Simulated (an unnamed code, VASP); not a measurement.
Yb: VASP beside the unnamed code

```
CELL_PARAMETERS angstrom
0.00000 2.55043 2.55043
2.55043 0.00000 2.55043
2.55043 2.55043 0.00000
ATOMIC_POSITIONS crystal
Yb 0.00000 0.00000 0.00000
```

Alike in both runs: task single point; functional LDA; k mesh 18 × 18 × 18; occupations fermi-dirac, width 0.05 eV; collinear spin.

|  | VASP | unnamed code |
| --- | --- | --- |
| version | VASP 6.6.1 | unnamed code |
| potentials or method | VASP PAW PBE potentials, release 64 (Yb) | plane waves (420 eV) with PAW, scalar-relativistic |
| plane-wave cutoff (eV) | 520 | 420 |
| valence electrons in the cell | 24 | 24 |

|  | VASP | unnamed code | unnamed code less VASP |
| --- | --- | --- | --- |
| pressure (GPa) | -2.1 | -2.2 | -0.15 |
| net moment per atom (μB) | 0.00 | 0.00 | -0.001 |

VASP's potentials were made for PBE, not for LDA, and the unnamed code warns of the same on its side. LDA's correlation is that of Perdew and Zunger in VASP and of Perdew and Wang (1992) in the unnamed code. The unnamed code's warnings: given moment on shells, seeded moment not kept.

Neither program's run includes spin-orbit coupling.
